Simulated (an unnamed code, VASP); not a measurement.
# One calculation of SnO2, two programs

The input POSCAR:

```
SnO2
1.0
    4.7602164794      0.0000000000      0.0178508118
    0.0000000000      4.7602164794      0.0000000000
    0.0120021191      0.0000000000      3.2005650981
Sn O
2 4
Direct
    0.0000000000      0.0000000000      0.0000000000
    0.5000000000      0.5000000000      0.5000000000
    0.3058934983      0.3058934983      0.0000000000
    0.1941065017      0.8058934983      0.5000000000
    0.6941065017      0.6941065017      0.0000000000
    0.8058934983      0.1941065017      0.5000000000
```

INCAR.step1

```
PREC = Accurate
ENCUT = 520
ISMEAR = 0
SIGMA = 0.05
LREAL = False
LASPH = True
NELM = 100
NBANDS = 35
GGA = PE
ALGO = Normal
EDIFF = 1E-4
LWAVE = True
LCHARG = False
```

Contents of INCAR.step2:

```
PREC = Accurate
ENCUT = 520
EDIFF = 1E-7
ISMEAR = 0
SIGMA = 0.05
LREAL = False
LASPH = True
NELM = 100
ALGO = Normal
ISIF = 2
LWAVE = False
LCHARG = True
METAGGA = R2SCAN
LMIXTAU = True
LELF = True
LVHAR = True
NBANDS = 35
ISTART = 1
```

KPOINTS

```
regular mesh
0
Gamma
  6 6 8
```

Input for the unnamed code:

```yaml
crystal:
  lattice:
    - [4.7602164794, 0.0, 0.0178508118]
    - [0.0, 4.7602164794, 0.0]
    - [0.0120021191, 0.0, 3.2005650981]
  atoms:
    - { symbol: Sn, position: [0.0, 0.0, 0.0] }
    - { symbol: Sn, position: [0.5, 0.5, 0.5] }
    - { symbol: O, position: [0.3058934983, 0.3058934983, 0.0] }
    - { symbol: O, position: [0.1941065017, 0.8058934983, 0.5] }
    - { symbol: O, position: [0.6941065017, 0.6941065017, 0.0] }
    - { symbol: O, position: [0.8058934983, 0.1941065017, 0.5] }
basis:
  ecutwfc: 500
kpoints:
  mp_grid: { grid: [6, 6, 8] }
hamiltonian:
  xc: r2scan
scf:
  occupations: { method: gaussian, width: 0.05 }
output:
  forces: true
  stress: true
  eigenvalues: true
```

Change from the starting cell: strain +0.0075 x Voigt [0, 0, 0, 0, 1, 0], atoms carried along.

Alike in both runs: task single point; functional r2SCAN; k mesh 6 × 6 × 8; occupations gaussian, width 0.05 eV; no spin polarisation.

|  | VASP | unnamed code |
| --- | --- | --- |
| version | VASP 6.6.1 | unnamed code |
| potentials or method | VASP PAW PBE potentials, release 64 (Sn_d, O) | scalar-relativistic, plane waves, PAW |
| plane-wave cutoff (eV) | 520 | 500 |
| valence electrons in the cell | 52 | 52 |

|  | VASP | unnamed code | unnamed code less VASP |
| --- | --- | --- | --- |
| gap on the k mesh at the Fermi level (eV) | 1.79 | 1.77 | -0.026 |
| least direct gap on the mesh (eV) | 1.79 | 1.77 | -0.026 |
| pressure (GPa) | 1.1 | 0.0 | -1.10 |
| traceless stress, the component that is largest in VASP (GPa) | -0.91 | -0.88 | +0.029 |
| rms of the force components (eV/Å) | 0.023 | 0.018 | -0.0052 |

VASP's potentials were made for PBE, not for r2SCAN. Atom by atom the forces differ by 0.013 eV/Å (rms over components). The functional is the same, so the differences come from potentials, cutoffs and numerics.

Run times:

|  | unnamed code | VASP |
| --- | --- | --- |
| wall time | 12 s | not given |
| run on | 1 thread | 1 core |
| processor | Intel Xeon 6975P-C (Granite Rapids) | virtual AMD Turin |
| launch command | `dft run input.yaml --threads 1 --pin off --max-ram 2560MiB --backend cpu --events-out ev --progress --plain --runs-dir out` | `mpirun -np 1 vasp_std > vasp.out` |

Each time is that of a single run on a host shared with other jobs, which can slow it. A time includes anything else that the run computed. The unnamed code was a development build.
